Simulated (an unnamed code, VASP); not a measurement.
## Pd: VASP beside the unnamed code

File INCAR:

```
  ALGO = Normal
  EDIFF = 1E-6
  EDIFFG = -0.01
  ENCUT = 600
  GGA = CA
  IBRION = 2
  ISIF = 3
  ISMEAR = -1
  LASPH = True
  LCHARG = False
  LREAL = False
  LWAVE = False
  NELM = 80
  NSW = 80
  PREC = Accurate
  SIGMA = 0.1
```

File KPOINTS:

```
k-points
0
Gamma
  12 12 12
```

POSCAR

```
Pd
1.0
    2.5140960172      0.0000000000      0.0000000000
    0.0000000000      2.5140960172      0.0000000000
    0.0000000000      0.0000000000      2.5140960172
Pd
1
Direct
    0.0000000000      0.0000000000      0.0000000000
```

Input for the unnamed code:

```yaml
crystal:
  lattice:
    - [2.5140960172, 0.0, 0.0]
    - [0.0, 2.5140960172, 0.0]
    - [0.0, 0.0, 2.5140960172]
  atoms:
    - { symbol: Pd, position: [0.0, 0.0, 0.0] }
hamiltonian:
  xc: lda
  pseudopotentials:
    kind: paw
    paw:
      Pd: "pseudopotentials/Pd.paw"
basis:
  ecutwfc: 420
  fft_grid_basis: typed
kpoints:
  mp_grid: { grid: [12, 12, 12], shift: [0, 0, 0] }
magnetization:
  spin_polarized: false
scf:
  occupations: { method: fermi_dirac, width: 0.1 }
relax:
  max_steps: 60
  f_tol: 0.01
  cell: {}
```

Alike in both runs: task relaxation of cell and atoms; functional LDA; k mesh 12 × 12 × 12; occupations fermi-dirac, width 0.1 eV; no spin polarisation.

|  | VASP | unnamed code |
| --- | --- | --- |
| version | VASP 6.6.1 | unnamed code |
| potentials or method | VASP PAW LDA potentials, release 64 (Pd), cutoff 600 eV | plane waves (420 eV) with PAW, scalar-relativistic |
| valence electrons in the cell | 10 | 18 |

|  | VASP | unnamed code | unnamed code less VASP |
| --- | --- | --- | --- |
| relaxed volume (Å³/atom) | 16.38 | 16.38 | -0.005 |
| relaxed cell length with the largest relative difference (Å) | 2.540 | 2.539 | -0.0003 |

LDA's correlation is that of Perdew and Zunger in VASP and of Perdew and Wang (1992) in the unnamed code. VASP's potentials hold 10 valence electrons a cell and the unnamed code's 18, so a difference there can come from the potentials and not from the codes.
